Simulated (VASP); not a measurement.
A run of VASP 6.6.1 is set up as follows.

The input INCAR:

```
ALGO     = Normal         # electronic algorithm
EDIFF    = 1E-6           # SCF threshold, eV
ENCUT    = 520            # plane-wave cutoff, eV
GGA      = PE             # functional
ISIF     = 2              # what is computed and relaxed
ISMEAR   = -1             # smearing method
LASPH    = True           # aspherical terms in the spheres
LCHARG   = False          # write CHGCAR
LREAL    = False          # projectors in reciprocal space
LWAVE    = False          # write WAVECAR
NBANDS   = 13             # bands
NELM     = 60             # most SCF steps
PREC     = Accurate       # precision mode
SIGMA    = 0.06122561905347299 # smearing width, eV
```

Contents of KPOINTS:

```
k-points
0
Gamma
  39 39 39
```

The input POSCAR:

```
Sn
1.0
    0.0000000000      2.4397515424      2.4397515424
    2.4397515424      0.0000000000      2.4397515424
    2.4397515424      2.4397515424      0.0000000000
Sn
1
Direct
    0.0000000000      0.0000000000      0.0000000000
```

Potentials or basis: VASP PAW PBE potentials, release 64 (Sn_d).

Launch:

```console
$ cat potpaw_PBE.64/Sn_d/POTCAR > POTCAR
$ mpirun -np 1 vasp_std > vasp.out
```

Problem. Predict the pressure.

Solution. -1.6 GPa.

Problem. What does it give for the band gap on the k mesh?

Solution. Zero (bands 7 and 8 overlap by 9.01 eV).

Caveat: spin-orbit coupling is left out, which moves the levels of the heavy elements.

The PBE single point behind this took 7.4 min of wall time on one MPI rank of virtual AMD Turin. The host was shared, so the time is rough.
